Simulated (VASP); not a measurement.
A run of VASP 6.6.1:

POSCAR

```
Ga2O3
1.0
    2.5289754450      1.4601046700      4.5413080050
   -2.5289754450      1.4601046700      4.5413080050
    0.0000000000     -2.9202092900      4.5413080200
Ga O
4 6
Direct
    0.8556819681      0.8556819681      0.8556819681
    0.6443180319      0.6443180319      0.6443180319
    0.1443180319      0.1443180319      0.1443180319
    0.3556819681      0.3556819681      0.3556819681
    0.7500000000      0.4463101679      0.0536898321
    0.4463101679      0.0536898321      0.7500000000
    0.0536898321      0.7500000000      0.4463101679
    0.2500000000      0.5536898321      0.9463101679
    0.9463101679      0.2500000000      0.5536898321
    0.5536898321      0.9463101679      0.2500000000
```

File INCAR.step1:

```
SYSTEM = Ga2O3
PREC = Accurate
ENCUT = 660
ISMEAR = -1
SIGMA = 0.01
LREAL = .False.
LASPH = .True.
NELM = 120
NBANDS = 55
GGA = PE
ALGO = Normal
EDIFF = 1E-5
LWAVE = .True.
LCHARG = .False.
GGA_COMPAT = .False.
```

The input INCAR.step2:

```
SYSTEM = Ga2O3
PREC = Accurate
ENCUT = 660
EDIFF = 1E-6
ISMEAR = -1
SIGMA = 0.01
LREAL = .False.
LASPH = .True.
NELM = 120
ALGO = Normal
ISIF = 2
LWAVE = .False.
LCHARG = .False.
METAGGA = R2SCAN
LMIXTAU = .True.
NBANDS = 55
ISTART = 1
GGA_COMPAT = .False.
```

Contents of KPOINTS:

```
Automatic mesh
0
Gamma
  2 2 2
  0 0 0
```

Potentials or basis: VASP PAW PBE potentials, release 64 (Ga_d, O).

Command:

```bash
$ cat potpaw_PBE.64/Ga_d/POTCAR potpaw_PBE.64/O/POTCAR > POTCAR
$ cp INCAR.step1 INCAR
$ mpirun -np 1 vasp_std > vasp.out
$ cp INCAR.step2 INCAR
$ mpirun -np 1 vasp_std > vasp.out
```

Hardware: 1 thread of Intel(R) Xeon(R) Processor (Emerald Rapids) (shared host).

Problem. Estimate the wall time of this run.

Solution. It took 2.9 min on 1 thread of Intel(R) Xeon(R) Processor (Emerald Rapids), with other jobs on the host, peak memory 0.36 GiB. Counts: k points 4.
